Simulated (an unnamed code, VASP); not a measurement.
**SnO: VASP beside the unnamed code**

The input INCAR:

```
SYSTEM = SnO
PREC     = Accurate       ! precision mode
ENCUT    = 1340           ! plane-wave cutoff, eV
EDIFF    = 1E-6           ! SCF threshold, eV
ISMEAR   = 0              ! smearing method
SIGMA    = 0.01           ! smearing width, eV
LREAL    = .FALSE.        ! projectors in reciprocal space
LASPH    = .TRUE.         ! aspherical terms in the spheres
NELM     = 120            ! most SCF steps
ALGO     = Normal         ! electronic algorithm
ISIF     = 2              ! what is computed and relaxed
LWAVE    = .FALSE.        ! write WAVECAR
LCHARG   = .FALSE.        ! write CHGCAR
GGA      = CA             ! functional
NBANDS   = 28             ! bands
GGA_COMPAT= .FALSE.
```

File KPOINTS:

```
regular mesh
0
G
  4 3 3
  0 0 0
```

POSCAR

```
SnO
1.0
    3.3550050000      0.0000000000      0.0000000000
    0.0000000000      5.6741040000      0.0000000000
    0.0000000000      0.0000000000      4.2219700000
Sn O
2 2
Direct
   -0.0041856716      0.2040738805      0.4888054327
    0.4973860199      0.7506270790     -0.0110352522
   -0.0031597553      0.8839961251      0.7376453147
    0.4959575640      0.0711662182      0.2377128619
```

Input for the unnamed code:

```yaml
crystal:
  lattice:
    - [3.355005, 0.0, 0.0]
    - [0.0, 5.674104, 0.0]
    - [0.0, 0.0, 4.22197]
  atoms:
    - { symbol: Sn, position: [-0.004185671557020698, 0.20407388052106104, 0.48880543268679894] }
    - { symbol: Sn, position: [0.4973860199011922, 0.7506270789945249, -0.0110352521536067] }
    - { symbol: O, position: [-0.00315975528753277, 0.883996125095976, 0.7376453147303235] }
    - { symbol: O, position: [0.49595756398006985, 0.07116621819180208, 0.2377128618620673] }
kpoints:
  mp_grid:
    grid: [4, 3, 3]
hamiltonian:
  xc: lda
scf:
  occupations:
    method: fixed
output:
  forces: true
```

Alike in both runs: task single point; functional LDA; k mesh 4 × 3 × 3; no spin polarisation.

|  | VASP | unnamed code |
| --- | --- | --- |
| version | VASP 6.6.1 | unnamed code |
| potentials or method | VASP PAW LDA potentials, release 64 (Sn_d, O_h), cutoff 1340 eV | plane waves, PAW |
| occupations | gaussian, width 0.01 eV | fixed |
| valence electrons in the cell | 40 | 40 |

The unnamed code gave:

- rms of the force components (eV/Å): 0.011

Task: Estimate VASP's values.

Result: rms of the force components (eV/Å): 0.043.

LDA's correlation is that of Perdew and Zunger in VASP and of Perdew and Wang (1992) in the unnamed code. Atom by atom the forces differ by 0.044 eV/Å (rms over components).

The k mesh is coarse, so the values compare programs but aren't converged.
